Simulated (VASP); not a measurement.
Wanted: the native input for a VASP 6.6.1 run.

* Task: single point
* Functional: PBE
* Dispersion: D3(BJ)
* Potentials or basis: VASP PAW PBE potentials, release 64 (Si, H, O, C)
* Cutoff: 520 eV
* k mesh: 1 × 1 × 1
* Occupations: gaussian, width 0.03 eV
* Spin: no spin polarisation
* Dipole correction: no
* Further INCAR settings: LREAL = Auto; ALGO = Normal; EDIFF = 1e-06; NBANDS = 152; NELMDL = -8

The structure of Si48H20CO lies in POSCAR:

```
Si48H20CO
1.0
    7.6805940000      7.6805940000      0.0000000000
   -7.6805940000      7.6805940000      0.0000000000
    0.0000000000      0.0000000000     23.4276500000
Si H O C
48 20 1 1
Direct
   -0.3129298400      0.3126976200      0.4093469600
   -0.1848557900     -0.3158253500      0.4094356000
    0.0440952700     -0.0431089500      0.4352267400
    0.3158805900      0.1852534700      0.4093826800
   -0.0379264800     -0.4598497900      0.4386922300
    0.1980197400     -0.1978900700      0.4230296100
    0.4594636500      0.0375161700      0.4388892900
    0.5412858000     -0.5412961400      0.4390123500
   -0.1241998800      0.3894349700      0.3770723700
   -0.1128013700     -0.1260119900      0.3769890100
    0.1263388000      0.1133496900      0.3765930400
    0.3889277900      0.3754318100      0.3772385500
    0.1136225300     -0.3716627200      0.3774578200
    0.3712596900     -0.1131867000      0.3769697600
    0.6105358800      0.1238238400      0.3773496800
    0.6247065700     -0.3887622700      0.3772606700
   -0.0001116700      0.2506427200      0.3241993000
    0.0024067200     -0.2503925300      0.3125747700
    0.2501761900     -0.0020608200      0.3121831900
    0.4997123900      0.2496930800      0.3121022200
    0.2495873900     -0.4994878300      0.3248951600
    0.4995356200     -0.2494345100      0.3248749400
    0.7495975800      0.0000140600      0.3243802400
    0.7499245700     -0.4996915400      0.3120434700
   -0.1268120800      0.1267300200      0.2646915100
   -0.1228575900     -0.3754037800      0.2567598500
    0.1236519700     -0.1238117200      0.2558646600
    0.3755035100      0.1229380700      0.2565608300
    0.1269969300     -0.6264224600      0.2646341400
    0.3734156500     -0.3733273700      0.2649273800
    0.6266380300     -0.1269784700      0.2646833100
    0.6233396300     -0.6235989300      0.2562301700
   -0.2488672600      0.2488304100      0.2024235500
   -0.2509290700     -0.2488795000      0.2025287000
   -0.0040559500      0.0039874800      0.2025705200
    0.2488713000      0.2510931500      0.2024866300
    0.0037555600     -0.5034275400      0.2027954000
    0.2514984900     -0.2514858000      0.2023501800
    0.5035869100     -0.0038474200      0.2027664600
    0.4958779200     -0.4959402600      0.2026755500
   -0.1250000000      0.3750000000      0.1455080000
   -0.1250000000     -0.1250000000      0.1455080000
    0.1250000000      0.1250000000      0.1455080000
    0.3750000000      0.3750000000      0.1455080000
    0.1250000000     -0.3750000000      0.1455080000
    0.3750000000     -0.1250000000      0.1455080000
    0.6250000000      0.1250000000      0.1455080000
    0.6250000000     -0.3750000000      0.1455080000
   -0.0483720000      0.2983720000      0.1067120000
   -0.2016280000      0.4516280000      0.1067120000
   -0.0483720000     -0.2016280000      0.1067120000
   -0.2016280000     -0.0483720000      0.1067120000
    0.2016280000      0.0483720000      0.1067120000
    0.0483720000      0.2016280000      0.1067120000
    0.4516280000      0.2983720000      0.1067120000
    0.2983720000      0.4516280000      0.1067120000
    0.2016280000     -0.4516280000      0.1067120000
    0.0483720000     -0.2983720000      0.1067120000
    0.4516280000     -0.2016280000      0.1067120000
    0.2983720000     -0.0483720000      0.1067120000
    0.7016280000      0.0483720000      0.1067120000
    0.5483720000      0.2016280000      0.1067120000
    0.7016280000     -0.4516280000      0.1067120000
    0.5483720000     -0.2983720000      0.1067120000
    0.1054523400     -0.0852738400      0.5034708100
    0.4191407600     -0.2445562700      0.4995309900
    0.3413536000     -0.3816976000      0.4908471800
    0.3436145600     -0.3114984700      0.5578939900
    0.2330364400     -0.2321941900      0.4966584100
    0.3414738700     -0.2956363500      0.5121637500
```

These files were run (other wordings do the same):

INCAR

```
PREC     = Accurate       # precision mode
ENCUT    = 520            # plane-wave cutoff, eV
EDIFF    = 1E-6           # SCF threshold, eV
ISMEAR   = 0              # smearing method
SIGMA    = 0.03           # smearing width, eV
LREAL    = Auto         
LASPH    = T              # aspherical terms in the spheres
NELM     = 120            # most SCF steps
ALGO     = Normal         # electronic algorithm
ISIF     = 2              # what is computed and relaxed
LWAVE    = F              # write WAVECAR
LCHARG   = F              # write CHGCAR
GGA      = PE             # functional
IVDW     = 12             # dispersion correction
NBANDS   = 152            # bands
GGA_COMPAT= F            
NELMDL   = -8
```

KPOINTS

```
regular mesh
0
Gamma
  1 1 1
```

Potentials or basis: VASP PAW PBE potentials, release 64 (Si, H, O, C).

Command:

```console
$ cat potpaw_PBE.64/Si/POTCAR potpaw_PBE.64/H/POTCAR potpaw_PBE.64/O/POTCAR potpaw_PBE.64/C/POTCAR > POTCAR
$ mpirun -np 1 vasp_gam > vasp.out
```

It gave:

```json
{"Largest force": "2.169 eV/Å", "Dispersion energy per atom": "-0.184 eV"}
```

Caveat: the k points lie up to 0.58 Å⁻¹ apart; there is no dipole correction, which matters where the two faces differ.

It took 37 min on 1 thread of Oxide Virtual Turin-like Processor (shared host), peak memory 2 GiB.
